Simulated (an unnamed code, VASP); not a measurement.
# One calculation of GaBiTe2Se, two programs

INCAR

```
ALGO = Normal
EDIFF = 1E-7
ENCUT = 520
GGA = PE
ISIF = 2
ISMEAR = 0
LASPH = True
LCHARG = False
LREAL = False
LWAVE = False
NBANDS = 31
NELM = 80
PREC = Accurate
SIGMA = 0.1
```

File KPOINTS:

```
k-points
0
Gamma
  4 4 2
```

Contents of POSCAR:

```
GaBiTe2Se
1.0
    4.3842148600      0.0000000000      0.0000000000
    0.0000000000      4.3842148600      0.0000000000
    0.0000000000      0.0000000000      9.4130045200
Ga Bi Te Se
1 1 2 1
Direct
    0.0000000000      0.0000000000      0.5000000000
    0.0000000000      0.0000000000      0.0000000000
    0.5000000000      0.5000000000      0.2200437700
    0.5000000000      0.5000000000      0.7799562300
    0.5000000000      0.5000000000      0.0000000000
```

Input for the unnamed code:

```yaml
crystal:
  lattice:
    - [4.38421486, 0.0, 0.0]
    - [0.0, 4.38421486, 0.0]
    - [0.0, 0.0, 9.41300452]
  atoms:
    - { symbol: Ga, position: [0.0, 0.0, 0.5] }
    - { symbol: Bi, position: [0.0, 0.0, 0.0] }
    - { symbol: Te, position: [0.5, 0.5, 0.22004377] }
    - { symbol: Te, position: [0.5, 0.5, 0.77995623] }
    - { symbol: Se, position: [0.5, 0.5, 0.0] }
basis:
  ecutwfc: 420
kpoints:
  mp_grid: { grid: [4, 4, 2] }
hamiltonian:
  xc: pbe
scf:
  occupations: { method: gaussian, width: 0.1 }
  lower_state_search: "off"
output:
  forces: true
  stress: true
  eigenvalues: true
```

Alike in both runs: task single point; functional PBE; k mesh 4 × 4 × 2; occupations gaussian, width 0.1 eV; no spin polarisation.

|  | VASP | unnamed code |
| --- | --- | --- |
| version | VASP 6.6.1 | unnamed code |
| potentials or method | VASP PAW PBE potentials, release 64 (Ga_d, Bi_d, Te, Se) | scalar-relativistic, plane waves, PAW |
| plane-wave cutoff (eV) | 520 | 420 |
| valence electrons in the cell | 46 | 76 |

The unnamed code gave:

- gap on the k mesh at the Fermi level (eV): none
- pressure (GPa): 15.4
- traceless stress, the component that is largest in VASP (GPa): 32.36
- rms of the force components (eV/Å): 5.282

What did VASP give for the same quantities?

gap on the k mesh at the Fermi level (eV): none; pressure (GPa): 15.8; traceless stress, the component that is largest in VASP (GPa): 33.00; rms of the force components (eV/Å): 5.380.

Atom by atom the forces differ by 0.098 eV/Å (rms over components). A gap of «none» marks a metal or a gap that the smearing closes. VASP's potentials hold 46 valence electrons a cell and the unnamed code's 76, so a difference there can come from the potentials and not from the codes.

Spin-orbit coupling is off throughout.

How long it took:

- unnamed code: 17 s of wall time on 1 thread of an Intel Xeon at 2.5 GHz (Skylake/Cascade Lake), started by `dft run input.yaml --threads 1 --pin off --max-ram 2560MiB --backend cpu --events-out ev --progress --plain --runs-dir out`.

Each time is that of a single run on a shared host, so it is rough. A run may also have computed things that aren't shown. The unnamed code was a development build. These times show the scale of the cost.
